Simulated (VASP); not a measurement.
# ZnSe (F-43m) in VASP: single point with PBE

Aim: the single point of ZnSe with PBE.

Program: VASP 6.6.1. These are calculated values, not measurements. Logs are shortened: lines on timing, memory, paths and dates and some standing lists are left out, and cuts for length are marked.

### Step 1. The cell of the first run

Symmetry: F-43m, No. 216, cubic system. The conventional cell has a = 5.732 Å, b = 5.732 Å, c = 5.732 Å, α = 90.00°, β = 90.00°, γ = 90.00°. Zn (site symmetry -43m) has 4 Se at 2.48 Å within 3.3 Å. Se (site symmetry -43m) has 4 Zn at 2.48 Å within 3.3 Å.

### Step 2. Single point, PBE

Input file INCAR:

```
SYSTEM = ZnSe
ALGO = Normal
EDIFF = 1E-6
ENCUT = 500
GGA = PE
GGA_COMPAT = .FALSE.
ISIF = 2
ISMEAR = 0
LASPH = .TRUE.
LCHARG = .TRUE.
LELF = .TRUE.
LREAL = .FALSE.
LVHAR = .TRUE.
LWAVE = .FALSE.
NBANDS = 16
NELM = 120
PREC = Accurate
SIGMA = 0.02
```

Input file KPOINTS:

```
k-points
0
G
  8 8 8
  0 0 0
```

Input file POSCAR:

```
ZnSe
1.0
    0.0000000000      2.8658805891      2.8658805891
    2.8658805891      0.0000000000      2.8658805891
    2.8658805891      2.8658805891      0.0000000000
Zn Se
1 1
Direct
    0.0000000000      0.0000000000      0.0000000000
    0.2500000000      0.2500000000      0.2500000000
```

Potentials or basis: VASP PAW PBE potentials, release 64 (Zn, Se).

Command:

```bash
$ cat potpaw_PBE.64/Zn/POTCAR potpaw_PBE.64/Se/POTCAR > POTCAR
$ mpirun -np 1 vasp_std > vasp.out
```

OUTCAR:

```text
SYSTEM = ZnSe
   EDIFF = 1E-6
   ENCUT = 500
   GGA = PE
   ISIF = 2
   ISMEAR = 0
   LASPH = .TRUE.
   LREAL = .FALSE.
   NELM = 120
   PREC = Accurate

 ion  position               nearest neighbor table
   1  0.000  0.000  0.000-   2 2.48   2 2.48   2 2.48   2 2.48
   2  0.250  0.250  0.250-   1 2.48   1 2.48   1 2.48   1 2.48

  LATTYP: Found a face centered cubic cell.
 ALAT       =     5.7317611782

  Lattice vectors:

 A1 = (   0.0000000000,   2.8658805891,   2.8658805891)
 A2 = (   2.8658805891,   0.0000000000,   2.8658805891)
 A3 = (   2.8658805891,   2.8658805891,   0.0000000000)

Analysis of symmetry for initial positions (statically):
=====================================================================
 Subroutine PRICEL returns:
 Original cell was already a primitive cell.

 Routine SETGRP: Setting up the symmetry group for a
 face centered cubic supercell.

 Subroutine GETGRP returns: Found 24 space group operations
 (whereof 24 operations were pure point group operations)
 out of a pool of 48 trial point group operations.

The static configuration has the point symmetry T_d .

Analysis of symmetry for dynamics (positions and initial velocities):
=====================================================================
 Subroutine PRICEL returns:
 Original cell was already a primitive cell.

 Routine SETGRP: Setting up the symmetry group for a
 face centered cubic supercell.

 Subroutine GETGRP returns: Found 24 space group operations
 (whereof 24 operations were pure point group operations)
 out of a pool of 48 trial point group operations.

The dynamic configuration has the point symmetry T_d .

 Subroutine INISYM returns: Found 24 space group operations
 (whereof 24 operations are pure point group operations),
 and found     1 'primitive' translations

----------------------------------------------------------------------------------------

                                     Primitive cell

  volume of cell :      47.0765

  direct lattice vectors                    reciprocal lattice vectors
     0.000000000  2.865880589  2.865880589    -0.174466446  0.174466446  0.174466446
     2.865880589  0.000000000  2.865880589     0.174466446 -0.174466446  0.174466446
     2.865880589  2.865880589  0.000000000     0.174466446  0.174466446 -0.174466446

  length of vectors
     4.052967197  4.052967197  4.052967197     0.302184748  0.302184748  0.302184748

  position of ions in fractional coordinates (direct lattice)
     0.000000000  0.000000000  0.000000000
     0.250000000  0.250000000  0.250000000

  ion indices of the primitive-cell ions
   primitive index   ion index
                 1           1
                 2           2

----------------------------------------------------------------------------------------

 KPOINTS: k-points

Automatic generation of k-mesh.
 Grid dimensions read from file:
 generate k-points for:    8    8    8

 Generating k-lattice:

  Cartesian coordinates                     Fractional coordinates (reciprocal lattice)
    -0.021808306  0.021808306  0.021808306     0.125000000  0.000000000  0.000000000
     0.021808306 -0.021808306  0.021808306     0.000000000  0.125000000  0.000000000
     0.021808306  0.021808306 -0.021808306     0.000000000  0.000000000  0.125000000

  Length of vectors
     0.037773094  0.037773094  0.037773094

  Shift w.r.t. Gamma in fractional coordinates (k-lattice)
     0.000000000  0.000000000  0.000000000

 Subroutine IBZKPT returns following result:
 ===========================================

 Found     29 irreducible k-points:

 Following reciprocal coordinates:
            Coordinates               Weight
  0.000000  0.000000  0.000000      1.000000
  0.125000  0.000000  0.000000      8.000000
  0.250000  0.000000  0.000000      8.000000
  0.375000  0.000000  0.000000      8.000000
  0.500000  0.000000  0.000000      4.000000
  0.125000  0.125000  0.000000      6.000000
[... 16 lines left out ...]
  0.500000  0.250000  0.125000     48.000000
 -0.375000  0.250000  0.125000     24.000000
 [... further k-points ...]
   k-points           NKPTS =     29   k-points in BZ     NKDIM =     29   number of bands    NBANDS=     16
   number of dos      NEDOS =    301   number of ions     NIONS =      2
   total plane-waves  NPLWV =  27000
   dimension x,y,z NGX =    30 NGY =   30 NGZ =   30
   dimension x,y,z NGXF=    60 NGYF=   60 NGZF=   60
   ions per type =               1   1
   NGX,Y,Z   is equivalent  to a cutoff of  12.31, 12.31, 12.31 a.u.
   NGXF,Y,Z  is equivalent  to a cutoff of  24.61, 24.61, 24.61 a.u.
 SYSTEM =  ZnSe
   PREC   = accura    normal or accurate (medium, high low for compatibility)
   ISTART =      0    job   : 0-new  1-cont  2-samecut
   ICHARG =      2    charge: 1-file 2-atom 10-const
   ISPIN  =      1    spin polarized calculation?
   LNONCOLLINEAR =      F non collinear calculations
   LSORBIT =      F    spin-orbit coupling
   LASPH  =      T    aspherical Exc in radial PAW
   ENCUT  =  500.0 eV  36.75 Ry    6.06 a.u.   7.39  7.39  7.39*2*pi/ulx,y,z
   NELM   =    120;   NELMIN=  2; NELMDL= -5     # of ELM steps
   EDIFF  = 0.1E-05   stopping-criterion for ELM
   LREAL  =      F    real-space projection
   EDIFFG = 0.1E-04   stopping-criterion for IOM
   NSW    =      0    number of steps for IOM
   IBRION =     -1    ionic relax: 0-MD 1-quasi-New 2-CG
   NFREE  =      0    steps in history (QN), initial steepest desc. (CG)
   ISIF   =      2    stress and relaxation
   ISYM   =      2    0-nonsym 1-usesym 2-fastsym
   POTIM  = 0.5000    time-step for ionic-motion
   TEBEG  =    0.0;   TEEND  =   0.0 temperature during run
   PSTRESS=    0.0 pullay stress
   NELECT =      18.0000    total number of electrons
   NUPDOWN=      -1.0000    fix difference up-down
   EMIN   =  10.00;   EMAX   =-10.00  energy-range for DOS
   EFERMI =   0.00;   METHOD = LEGACY
   ISMEAR =     0;   SIGMA  =   0.02  broadening in eV -4-tet -1-fermi 0-gaus
   EFERMI_NEDOS =   21; number of points for ismear=-14 and -15
   IALGO  =     38    algorithm
   IMIX   =      4    mixing-type and parameters
     AMIX     =   0.40;   BMIX     =  1.00
     AMIX_MAG =   1.60;   BMIX_MAG =  1.00
  volume/ion in A,a.u.               =      23.54       158.84
  Fermi-wavevector in a.u.,A,eV,Ry     =   1.188222  2.245414 19.209677  1.411871
  Thomas-Fermi vector in A             =   2.324356
   LORBIT       =      0    0 simple, 1 ext, 2 COOP (PROOUT), +10 PAW based schemes
   GGA     = PE    functional components
   LHFCALC =     F    Hartree Fock is set to
   AEXX    =    0.0000 exact exchange contribution
   IVDW    =     0    specifies the selected vdW correction
   LEPSILON=     F    determine dielectric tensor
   LRPA    =     F    only Hartree local field effects (RPA)
 non-spin polarized calculation
 Gauss-broadening in eV      SIGMA  =   0.02
  energy-cutoff  :      500.00
  volume of cell :       47.08
 maximum number of plane-waves:      1243
 NGX is ok and might be reduce to    30

 number of electron      18.0000017 magnetization

 Free energy of the ion-electron system (eV)
  ---------------------------------------------------
  ext. energy  EPLUGINS =         0.00000000
  ---------------------------------------------------
  free energy    TOTEN  =        -6.03229519 eV

  energy without entropy =       -6.03229519  energy(sigma->0) =       -6.03229519

 E-fermi :   1.4157     XC(G=0):  -9.1683

 val. band max:        1.3294139212   @ k =   0.0000   0.0000   0.0000
 cond. band min:       2.4851271114   @ k =   0.0000   0.0000   0.0000
 fundamental gap:      1.1557131902
 Fermi energy:         1.4156627202

 k-point     1 :       0.0000    0.0000    0.0000
  band No.  band energies     occupation
      1     -11.7188      2.00000
      2      -5.0995      2.00000
      3      -5.0995      2.00000
      4      -5.0995      2.00000
      5      -4.7597      2.00000
      6      -4.7597      2.00000
[... 8 lines left out ...]
     15      12.7189      0.00000
     16      12.7189      0.00000

 k-point     2 :       0.1250    0.0000    0.0000
  band No.  band energies     occupation
      1     -11.6246      2.00000
      2      -5.0907      2.00000
      3      -5.0849      2.00000
      4      -5.0849      2.00000
      5      -4.7609      2.00000
      6      -4.7609      2.00000
[... 8 lines left out ...]
     15      11.9647      0.00000
     16      11.9865      0.00000

 k-point     3 :       0.2500    0.0000    0.0000
  band No.  band energies     occupation
      1     -11.3809      2.00000
      2      -5.0527      2.00000
      3      -5.0527      2.00000
      4      -5.0325      2.00000
      5      -4.7595      2.00000
      6      -4.7595      2.00000
[... 8 lines left out ...]
     15      11.7288      0.00000
     16      11.9871      0.00000

 k-point     4 :       0.3750    0.0000    0.0000
  band No.  band energies     occupation
      1     -11.1091      2.00000
      2      -5.0267      2.00000
      3      -5.0267      2.00000
      4      -4.8458      2.00000
      5      -4.7498      2.00000
      6      -4.7498      2.00000
[... 8 lines left out ...]
     15      12.7973      0.00000
     16      12.7973      0.00000
[... 324 lines left out ...]
 k-point    22 :       0.3750    0.2500    0.1250
  band No.  band energies     occupation
      1     -11.1909      2.00000
      2      -5.0520      2.00000
      3      -5.0043      2.00000
      4      -4.9751      2.00000
      5      -4.7719      2.00000
      6      -4.7369      2.00000
[... 8 lines left out ...]
     15      13.4765      0.00000
     16      14.5918      0.00000

 k-point    23 :       0.5000    0.2500    0.1250
  band No.  band energies     occupation
      1     -10.9644      2.00000
      2      -5.0082      2.00000
      3      -4.9817      2.00000
      4      -4.8529      2.00000
      5      -4.7478      2.00000
      6      -4.6961      2.00000
[... 8 lines left out ...]
     15      13.7689      0.00000
     16      14.8889      0.00000

 k-point    24 :      -0.3750    0.2500    0.1250
  band No.  band energies     occupation
      1     -10.8642      2.00000
      2      -5.0012      2.00000
      3      -4.9690      2.00000
      4      -4.7867      2.00000
      5      -4.7527      2.00000
      6      -4.5659      2.00000
[... 8 lines left out ...]
     15      13.9529      0.00000
     16      14.7440      0.00000

 [... further k-points ...]

------------------------ aborting loop because EDIFF is reached ----------------------------------------

  FORCE on cell =-STRESS in cart. coord.  units (eV):
  Direction    XX          YY          ZZ          XY          YZ          ZX
  --------------------------------------------------------------------------------------
  -------------------------------------------------------------------------------------
  Total        0.0697492      0.0697492      0.0697492      0.0000000      0.0000000     -0.0000000
  in kB        2.3738083      2.3738083      2.3738083      0.0000000      0.0000000     -0.0000000
  external PRESSURE =       2.3738083 kB  Pullay stress =       0.0000000 kB

 VOLUME and BASIS-vectors are now :
 -----------------------------------------------------------------------------
  energy-cutoff  :      500.00
  volume of cell :       47.08
      direct lattice vectors                 reciprocal lattice vectors
     0.000000000  2.865880589  2.865880589    -0.174466446  0.174466446  0.174466446
     2.865880589  0.000000000  2.865880589     0.174466446 -0.174466446  0.174466446
     2.865880589  2.865880589  0.000000000     0.174466446  0.174466446 -0.174466446

 POSITION                                       TOTAL-FORCE (eV/Angst)
 -----------------------------------------------------------------------------------
      0.00000      0.00000      0.00000        -0.000000     -0.000000     -0.000000
      1.43294      1.43294      1.43294         0.000000      0.000000      0.000000
 -----------------------------------------------------------------------------------
    total drift:                               -0.000000     -0.000000     -0.000001

  FREE ENERGIE OF THE ION-ELECTRON SYSTEM (eV)
  ---------------------------------------------------
  free  energy   TOTEN  =        -6.0322951932 eV

  energy  without entropy=       -6.0322951932  energy(sigma->0) =       -6.03229519
```

It took 22 s on 1 thread of Intel Xeon 8481C, shared host; peak memory 0.17 GiB.

What came out:

```
Free energy            : -6.0323 eV
Pressure               : 0.2 GPa
Band gap on the k mesh : 1.16 eV
```
